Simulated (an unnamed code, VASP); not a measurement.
## One calculation of SiB, two programs

```
Si B
1.0
     0.00000    2.15909    2.15909
     2.15909    0.00000    2.15909
     2.15909    2.15909    0.00000
Si B
1 1
Direct
  0.00000 0.00000 0.00000
  0.50000 0.50000 0.50000
```

Change from the starting cell: species swapped into the TbSb type (Fm-3m, No. 225).

Alike in both runs: functional PBE; k mesh 7 × 7 × 7; occupations gaussian, width 0.2 eV; no spin polarisation.

The unnamed code relaxed the structure, and its values are those at the end. VASP's run is a single point on that final structure, the one shown.

```csv
,VASP,unnamed code
version,VASP 6.6.1,unnamed code
potentials or method,"VASP PAW PBE potentials, release 64 (Si, B)","scalar-relativistic, plane waves, PAW"
plane-wave cutoff (eV),500,420
valence electrons in the cell,7,7
```

```tsv
	VASP	unnamed code	unnamed code less VASP
gap on the k mesh at the Fermi level (eV)	none	none	-
pressure (GPa)	-0.2	-0.2	+0.02
```

A gap of «none» marks a metal or a gap that the smearing closes.

The k mesh is coarse, so the values compare programs but aren't converged.

Cost of the runs:

|  | unnamed code | VASP |
| --- | --- | --- |
| wall time | 2.2 s | not given |
| run on | 1 thread | 1 core |
| processor | Intel Xeon Platinum 8375C (Ice Lake) | Intel Xeon 8259CL |
| launch command | `dft run input.yaml --threads 1 --pin off --max-ram 2560MiB --backend cpu --events-out ev --progress --plain --runs-dir out` | `mpirun -np 1 vasp_std > vasp.out` |

Each run was timed once on a host shared with other jobs, which can slow it. The unnamed code's time covers its whole relaxation, of 5 steps. The unnamed code was a development build.
